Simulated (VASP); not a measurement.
# SiO (P6_3/mmc) in VASP: a series of runs

SiO is run at these levels: PBE; tasks: single point, relaxation of cell and atoms.

Everything below comes from runs of VASP 6.6.1. Logs are shortened: lines on timing, memory, paths and dates and some standing lists are left out, and cuts for length are marked.

**1. The cell of the first run**

It takes space group P6_3/mmc (No. 194, hexagonal). Conventional cell: a = 2.964 Å, b = 2.964 Å, c = 7.885 Å, α = 90.00°, β = 90.00°, γ = 120.00°. Within 2.3 Å of Si (site symmetry -6m2) lie 3 O at 1.71 Å. Within 2.3 Å of O (site symmetry -6m2) lie 3 Si at 1.71 Å.

**2. Single point, PBE, collinear spin, ferromagnetic start**

INCAR reads:

```
PREC     = Accurate       # precision mode
ENCUT    = 520            # plane-wave cutoff, eV
EDIFF    = 1E-6           # SCF threshold, eV
ISMEAR   = 0              # smearing method
SIGMA    = 0.1            # smearing width, eV
LREAL    = False          # projectors in reciprocal space
LASPH    = True           # aspherical terms in the spheres
NELM     = 150            # most SCF steps
ALGO     = Normal         # electronic algorithm
ISIF     = 2              # what is computed and relaxed
LWAVE    = False          # write WAVECAR
LCHARG   = False          # write CHGCAR
ISPIN    = 2              # spin polarisation
MAGMOM   = 0 0 1 1        # initial moments
LORBIT   = 11             # projections on sites
GGA      = PE             # functional
NBANDS   = 22             # bands
```

KPOINTS reads:

```
regular mesh
0
Gamma
  6 6 2
```

POSCAR reads:

```
SiO
1.0
    2.9641466119      0.0000000000      0.0000000000
   -1.4820733060      2.5670262664      0.0000000000
    0.0000000000      0.0000000000      7.8853190196
Si O
2 2
Direct
    0.3333333333      0.6666666667      0.2500000000
    0.6666666667      0.3333333333      0.7500000000
    0.3333333333      0.6666666667      0.7500000000
    0.6666666667      0.3333333333      0.2500000000
```

Potentials or basis: VASP PAW PBE potentials, release 64 (Si, O).

The run is started by

```
$ cat potpaw_PBE.64/Si/POTCAR potpaw_PBE.64/O/POTCAR > POTCAR
$ mpirun -np 1 vasp_std > vasp.out
```

OUTCAR:

```text
PREC = Accurate
   ENCUT = 520
   EDIFF = 1E-6
   ISMEAR = 0
   LREAL = False
   LASPH = True
   NELM = 150
   ISIF = 2
   ISPIN = 2
   LORBIT = 11
   GGA = PE

 ion  position               nearest neighbor table
   1  0.333  0.667  0.250-   4 1.71   4 1.71   4 1.71
   2  0.667  0.333  0.750-   3 1.71   3 1.71   3 1.71
   3  0.333  0.667  0.750-   2 1.71   2 1.71   2 1.71
   4  0.667  0.333  0.250-   1 1.71   1 1.71   1 1.71

  LATTYP: Found a hexagonal cell.
 ALAT       =     2.9641466119
 C/A-ratio  =     2.6602324554

  Lattice vectors:

 A1 = (   2.9641466119,   0.0000000000,   0.0000000000)
 A2 = (  -1.4820733060,   2.5670262664,   0.0000000000)
 A3 = (   0.0000000000,   0.0000000000,   7.8853190196)

Analysis of symmetry for initial positions (statically):
=====================================================================
 Subroutine PRICEL returns:
 Original cell was already a primitive cell.

 Routine SETGRP: Setting up the symmetry group for a
 hexagonal supercell.

 Subroutine GETGRP returns: Found 24 space group operations
 (whereof 12 operations were pure point group operations)
 out of a pool of 24 trial point group operations.

The static configuration has the point symmetry D_3d.
 The point group associated with its full space group is D_6h.

Analysis of symmetry for dynamics (positions and initial velocities):
=====================================================================
 Subroutine PRICEL returns:
 Original cell was already a primitive cell.

 Routine SETGRP: Setting up the symmetry group for a
 hexagonal supercell.

 Subroutine GETGRP returns: Found 24 space group operations
 (whereof 12 operations were pure point group operations)
 out of a pool of 24 trial point group operations.

The dynamic configuration has the point symmetry D_3d.
 The point group associated with its full space group is D_6h.

Analysis of structural, dynamic, and magnetic symmetry:
=====================================================================
[... 123 lines left out ...]
     AMIX     =   0.40;   BMIX     =  1.00
     AMIX_MAG =   1.60;   BMIX_MAG =  1.00
  volume/ion in A,a.u.               =      15.00       101.22
  Fermi-wavevector in a.u.,A,eV,Ry     =   1.135102  2.145033 17.530531  1.288458
  Thomas-Fermi vector in A             =   2.271807
   LORBIT       =     11    0 simple, 1 ext, 2 COOP (PROOUT), +10 PAW based schemes
   GGA     = PE    functional components
   LHFCALC =     F    Hartree Fock is set to
   AEXX    =    0.0000 exact exchange contribution
   IVDW    =     0    specifies the selected vdW correction
   LEPSILON=     F    determine dielectric tensor
   LRPA    =     F    only Hartree local field effects (RPA)
 spin polarized calculation
 Gauss-broadening in eV      SIGMA  =   0.10
  energy-cutoff  :      520.00
  volume of cell :       60.00
 maximum number of plane-waves:      1649
 NGX is ok and might be reduce to    24

 number of electron      20.0000001 magnetization       0.0081108

 number of electron      20.0000001 magnetization      -0.0062887

 Free energy of the ion-electron system (eV)
  ---------------------------------------------------
  ext. energy  EPLUGINS =         0.00000000
  ---------------------------------------------------
  free energy    TOTEN  =       -19.73699285 eV

  energy without entropy =      -19.71784481  energy(sigma->0) =      -19.72741883

 E-fermi :   6.2319     XC(G=0):  -9.4310

 val. band max:        6.1854341876   @ k =   0.3333   0.1667   0.0000
 cond. band min:       6.2514780523   @ k =   0.1667   0.1667   0.0000
 fundamental gap:      0.0660438647
 Fermi energy:         6.2318503022

 spin component 1

 k-point     1 :       0.0000    0.0000    0.0000
  band No.  band energies     occupation
      1     -18.7575      1.00000
      2     -18.7256      1.00000
      3      -3.3247      1.00000
      4      -3.2447      1.00000
      5      -3.2447      1.00000
      6      -3.2376      1.00000
[... 339 lines left out ...]
     21      18.1550      0.00000
     22      18.1550      0.00000
 Fermi energy:         6.2318503022

 spin component 2

 k-point     1 :       0.0000    0.0000    0.0000
  band No.  band energies     occupation
      1     -18.7586      1.00000
      2     -18.7267      1.00000
      3      -3.3278      1.00000
      4      -3.2452      1.00000
      5      -3.2452      1.00000
      6      -3.2380      1.00000
[... 339 lines left out ...]
     21      18.1525      0.00000
     22      18.1525      0.00000

------------------------ aborting loop because EDIFF is reached ----------------------------------------

  FORCE on cell =-STRESS in cart. coord.  units (eV):
  Direction    XX          YY          ZZ          XY          YZ          ZX
  --------------------------------------------------------------------------------------
  -------------------------------------------------------------------------------------
  Total       18.2259037     18.2259037     -2.2319668     -0.0000000      0.0000000      0.0000000
  in kB      486.6877240    486.6877240    -59.6003828     -0.0000000      0.0000000      0.0000000
  external PRESSURE =     304.5916884 kB  Pullay stress =       0.0000000 kB

 VOLUME and BASIS-vectors are now :
 -----------------------------------------------------------------------------
  energy-cutoff  :      520.00
  volume of cell :       60.00
      direct lattice vectors                 reciprocal lattice vectors
     2.964146612  0.000000000  0.000000000     0.337365229  0.194777906  0.000000000
    -1.482073306  2.567026266  0.000000000     0.000000000  0.389555811  0.000000000
     0.000000000  0.000000000  7.885319020     0.000000000  0.000000000  0.126817951

 POSITION                                       TOTAL-FORCE (eV/Angst)
 -----------------------------------------------------------------------------------
     -0.00000      1.71135      1.97133        -0.000000      0.000000      0.000000
      1.48207      0.85568      5.91399         0.000000     -0.000000      0.000000
     -0.00000      1.71135      5.91399         0.000000      0.000000      0.000000
      1.48207      0.85568      1.97133         0.000000      0.000000      0.000000
 -----------------------------------------------------------------------------------
    total drift:                               -0.000000      0.000000     -0.000000

  FREE ENERGIE OF THE ION-ELECTRON SYSTEM (eV)
  ---------------------------------------------------
  free  energy   TOTEN  =       -19.7369928461 eV

  energy  without entropy=      -19.7178448105  energy(sigma->0) =      -19.72741883

 total charge

# of ion       s       p       d       tot
------------------------------------------
    1        0.796   0.780   0.000   1.576
    2        0.796   0.780   0.000   1.576
    3        1.646   3.574   0.000   5.220
    4        1.646   3.574   0.000   5.220
--------------------------------------------------
tot          4.884   8.707   0.000  13.592

 magnetization (x)

# of ion       s       p       d       tot
------------------------------------------
    1        0.000  -0.001   0.000  -0.001
    2        0.000  -0.001   0.000  -0.001
    3        0.000  -0.001   0.000  -0.001
    4        0.000  -0.001   0.000  -0.001
--------------------------------------------------
tot          0.000  -0.003   0.000  -0.003
```

stdout:

```text
POSCAR found type information on POSCAR SiO
 POSCAR found :  2 types and       4 ions
 scaLAPACK will be used
 LDA part: xc-table for (Slater+PW92), standard interpolation
 POSCAR, INCAR and KPOINTS ok, starting setup
 FFT: planning ... GRIDC
 FFT: planning ... GRID_SOFT
 FFT: planning ... GRID
 WAVECAR not read
 entering main loop
```

Wall time 65 s (1 thread of Intel Xeon 6975P-C (Granite Rapids), shared host); peak memory 0.21 GiB.

What came out:

```
Free energy                                           : -19.7370 eV
Pressure                                              : 30.5 GPa
Band gap on the k mesh                                : zero (filled and empty bands overlap)
Net moment                                            : -0.01 μB per cell
Valence electrons inside the program's atomic spheres : Si 1.58; O 5.22
```

Levels at points of the mesh, in eV from the Fermi level:
Spin up:
```
           k point  band 8  band 9  band 10  band 11  band 12  band 13
(0.00, 0.00, 0.00)   -8.79   -4.63    -3.24     0.29     3.31     3.50
(0.50, 0.00, 0.00)   -7.51   -0.99    -0.46    -0.17     0.09     2.34
(0.00, 0.00, 0.50)   -9.21   -3.94    -3.94     1.23     1.23     5.27
(0.50, 0.00, 0.50)   -7.60   -0.87    -0.87     0.11     0.11     2.76
```
Spin down:
| k point | band 7 | band 8 | band 9 | band 10 | band 11 | band 12 | band 13 | band 14 |
| --- | --- | --- | --- | --- | --- | --- | --- | --- |
| (0.00, 0.00, 0.00) | -9.47 | -8.80 | -4.64 | -3.24 | 0.28 | 3.31 | 3.49 | 5.24 |
| (0.50, 0.00, 0.00) | -7.70 | -7.52 | -0.99 | -0.46 | -0.18 | 0.08 | 2.34 | 3.30 |
| (0.00, 0.00, 0.50) | -9.22 | -9.22 | -3.95 | -3.95 | 1.22 | 1.22 | 5.27 | 5.27 |
| (0.50, 0.00, 0.50) | -7.61 | -7.61 | -0.87 | -0.87 | 0.10 | 0.10 | 2.76 | 2.76 |

Caveat: the k points lie up to 0.41 Å⁻¹ apart, too coarse for converged energies and pressures of a metal.

**3. Single point, PBE**

This run uses another cell than the first one, of 17.54 Å³/atom.

INCAR reads:

```
SYSTEM = SiO
ALGO = Normal
EDIFF = 1E-7
ENCUT = 520
GGA = PE
ISIF = 2
ISMEAR = 0
LASPH = .TRUE.
LCHARG = .TRUE.
LELF = .TRUE.
LREAL = .FALSE.
LVHAR = .TRUE.
LWAVE = .FALSE.
NBANDS = 18
NELM = 60
PREC = Accurate
SIGMA = 0.01
```

KPOINTS reads:

```
k-points
0
G
  12 12 6
  0 0 0
```

POSCAR reads:

```
SiO
1.0
    3.4390595822      0.0000000000      0.0000000000
   -1.7195297911      2.9783129633      0.0000000000
    0.0000000000      0.0000000000      6.8513612523
Si O
2 2
Direct
    0.3333333333      0.6666666667      0.2500000000
    0.6666666667      0.3333333333      0.7500000000
    0.3333333333      0.6666666667      0.7500000000
    0.6666666667      0.3333333333      0.2500000000
```

Potentials or basis: VASP PAW PBE potentials, release 64 (Si, O).

The run is started by

```
$ cat potpaw_PBE.64/Si/POTCAR potpaw_PBE.64/O/POTCAR > POTCAR
$ mpirun -np 1 vasp_std > vasp.out
```

OUTCAR:

```text
SYSTEM = SiO
   EDIFF = 1E-7
   ENCUT = 520
   GGA = PE
   ISIF = 2
   ISMEAR = 0
   LASPH = .TRUE.
   LREAL = .FALSE.
   NELM = 60
   PREC = Accurate

 ion  position               nearest neighbor table
   1  0.333  0.667  0.250-   4 1.99   4 1.99   4 1.99
   2  0.667  0.333  0.750-   3 1.99   3 1.99   3 1.99
   3  0.333  0.667  0.750-   2 1.99   2 1.99   2 1.99
   4  0.667  0.333  0.250-   1 1.99   1 1.99   1 1.99

  LATTYP: Found a hexagonal cell.
 ALAT       =     3.4390595822
[... 704 lines left out ...]
  FORCE on cell =-STRESS in cart. coord.  units (eV):
  Direction    XX          YY          ZZ          XY          YZ          ZX
  --------------------------------------------------------------------------------------
  -------------------------------------------------------------------------------------
  Total        0.0848965      0.0848965     -0.0381573     -0.0000000      0.0000000      0.0000000
  in kB        1.9382657      1.9382657     -0.8711674     -0.0000000      0.0000000      0.0000000
  external PRESSURE =       1.0017880 kB  Pullay stress =       0.0000000 kB

 VOLUME and BASIS-vectors are now :
 -----------------------------------------------------------------------------
  energy-cutoff  :      520.00
  volume of cell :       70.18
      direct lattice vectors                 reciprocal lattice vectors
     3.439059582  0.000000000  0.000000000     0.290777166  0.167880275  0.000000000
    -1.719529791  2.978312963  0.000000000     0.000000000  0.335760550  0.000000000
     0.000000000  0.000000000  6.851361252     0.000000000  0.000000000  0.145956397

 POSITION                                       TOTAL-FORCE (eV/Angst)
 -----------------------------------------------------------------------------------
     -0.00000      1.98554      1.71284         0.000000     -0.000000      0.000000
      1.71953      0.99277      5.13852        -0.000000      0.000000      0.000000
     -0.00000      1.98554      5.13852        -0.000000     -0.000000      0.000000
      1.71953      0.99277      1.71284         0.000000      0.000000      0.000000
 -----------------------------------------------------------------------------------
    total drift:                               -0.000000      0.000000     -0.000000

  FREE ENERGIE OF THE ION-ELECTRON SYSTEM (eV)
  ---------------------------------------------------
  free  energy   TOTEN  =       -22.0819827938 eV

  energy  without entropy=      -22.0819827938  energy(sigma->0) =      -22.08198279
```

stdout:

```text
POSCAR found type information on POSCAR SiO
 POSCAR found :  2 types and       4 ions
 scaLAPACK will be used
 LDA part: xc-table for (Slater+PW92), standard interpolation
 POSCAR, INCAR and KPOINTS ok, starting setup
 FFT: planning ... GRIDC
 FFT: planning ... GRID_SOFT
 FFT: planning ... GRID
 WAVECAR not read
 entering main loop
```

Run time: 49 s. Hardware: 1 thread of Intel Xeon 6975P-C (Granite Rapids), shared host; peak memory 0.23 GiB.

What came out:

```
Free energy            : -22.0820 eV
Pressure               : 0.1 GPa
Band gap on the k mesh : 0.11 eV (least direct gap 0.21 eV)
```

Stress tensor (GPa, compression positive):
```
 0.19  0.00  0.00
 0.00  0.19  0.00
 0.00  0.00 -0.09
```

A k mesh can miss the band edges.

**4. Relaxation of cell and atoms, PBE**

This run uses another cell than the first one, of 17.31 Å³/atom.

INCAR reads:

```
SYSTEM = SiO
  ALGO = Normal
  EDIFF = 1E-6
  EDIFFG = -0.01
  ENCUT = 600
  GGA = PE
  IBRION = 2
  ISIF = 3
  ISMEAR = 0
  LASPH = .True.
  LCHARG = .False.
  LREAL = .False.
  LWAVE = .False.
  NELM = 80
  NSW = 100
  PREC = Accurate
  SIGMA = 0.01
```

KPOINTS reads:

```
k-points
0
Gamma
  12 12 6
  0 0 0
```

POSCAR reads:

```
SiO
1.0
    3.4310848335      0.0000000000      0.0000000000
   -1.7155424167      2.9714066283      0.0000000000
    0.0000000000      0.0000000000      6.7933270880
Si O
2 2
Direct
    0.3333333333      0.6666666667      0.2500000000
    0.6666666667      0.3333333333      0.7500000000
    0.3333333333      0.6666666667      0.7500000000
    0.6666666667      0.3333333333      0.2500000000
```

The run is started by

```
$ cat potpaw_PBE.64/Si/POTCAR potpaw_PBE.64/O/POTCAR > POTCAR
$ mpirun -np 1 vasp_std > vasp.out
```

Run time: 77 s. Hardware: 1 thread of Intel Xeon 6975P-C (Granite Rapids), shared host; peak memory 0.24 GiB.

Results (log left out):

```
Free energy                           : -22.0861 eV
Relaxed volume                        : 17.42 Å³/atom
Relaxed cell                          : a = 3.442 Å, b = 3.442 Å, c = 6.793 Å, α = 90.00°, β = 90.00°, γ = 120.00°
Space group after relaxing (to 0.1 Å) : P6_3/mmc (No. 194)
Energy gained by relaxing             : 0.2 meV/atom
Ionic steps                           : 4
Pressure after relaxing               : 0.0 GPa
Band gap on the k mesh                : 0.12 eV (least direct gap 0.21 eV)
```

Stress tensor (GPa, compression positive):
```
 0.02  0.00  0.00
 0.00  0.02  0.00
 0.00  0.00 -0.08
```

The path:
```
step  energy change (eV)  largest force (eV/Å)  pressure (GPa)  volume (Å³)
   1              0.0000                0.0000            0.47        69.26
   2             -0.0010                0.0000           -0.11        69.77
   3             -0.0010                0.0000           -0.03        69.70
   4             -0.0010                0.0000           -0.01        69.69
```

Final structure:
```cif
data_structure
_symmetry_space_group_name_H-M 'P 1'
_symmetry_Int_Tables_number 1
_cell_length_a 3.4418
_cell_length_b 3.4418
_cell_length_c 6.7930
_cell_angle_alpha 90.000
_cell_angle_beta 90.000
_cell_angle_gamma 120.000
_cell_volume 69.69
loop_
_atom_site_label
_atom_site_type_symbol
_atom_site_fract_x
_atom_site_fract_y
_atom_site_fract_z
_atom_site_occupancy
Si1 Si 0.33333 0.66667 0.25000 1
Si2 Si 0.66667 0.33333 0.75000 1
O1 O 0.33333 0.66667 0.75000 1
O2 O 0.66667 0.33333 0.25000 1
```

Levels at points of the mesh, in eV from the valence-band top:
```csv
k point,band 6,band 7,band 8,band 9,band 10,band 11,band 12,band 13,band 14
"(0.00, 0.00, 0.00)",-6.15,-6.15,-5.81,-4.98,-4.52,0.90,3.00,3.72,3.72
"(0.50, 0.00, 0.00)",-6.77,-5.37,-4.70,-1.92,-1.36,0.18,0.49,1.74,3.32
"(0.00, 0.00, 0.50)",-6.19,-6.19,-6.19,-4.56,-4.56,1.34,1.34,3.82,3.82
"(0.50, 0.00, 0.50)",-6.85,-4.96,-4.96,-1.66,-1.66,0.12,0.12,2.54,2.54
```

**5. Overview**

| task | spin | cell | k mesh | cutoff (eV) | smearing | gap on the mesh (eV) | pressure (GPa) |
| --- | --- | --- | --- | --- | --- | --- | --- |
| single point | collinear, ferromagnetic start | a = 2.964, b = 2.964, c = 7.885 Å, angles 90.0, 90.0, 120.0°, 4 atoms | 6 × 6 × 2 | 520 | gaussian 0.1 eV | none | 30.5 |
| single point | off | a = 3.439, b = 3.439, c = 6.851 Å, angles 90.0, 90.0, 120.0°, 4 atoms | 12 × 12 × 6 | 520 | gaussian 0.01 eV | 0.11 | 0.1 |
| relaxation of cell and atoms | off | relaxed from a = 3.431, b = 3.431, c = 6.793 Å, angles 90.0, 90.0, 120.0°, 4 atoms | 12 × 12 × 6 | 600 | gaussian 0.01 eV | 0.12 | 0.0 |

Alike in all rows: level PBE; potentials or basis VASP PAW PBE potentials, release 64 (Si, O).

Caveats: some runs use coarse meshes.

Absolute energies hang on the potentials; compare differences alone.

The gap in the log of VASP goes by the Fermi energy; the results here count the filled bands.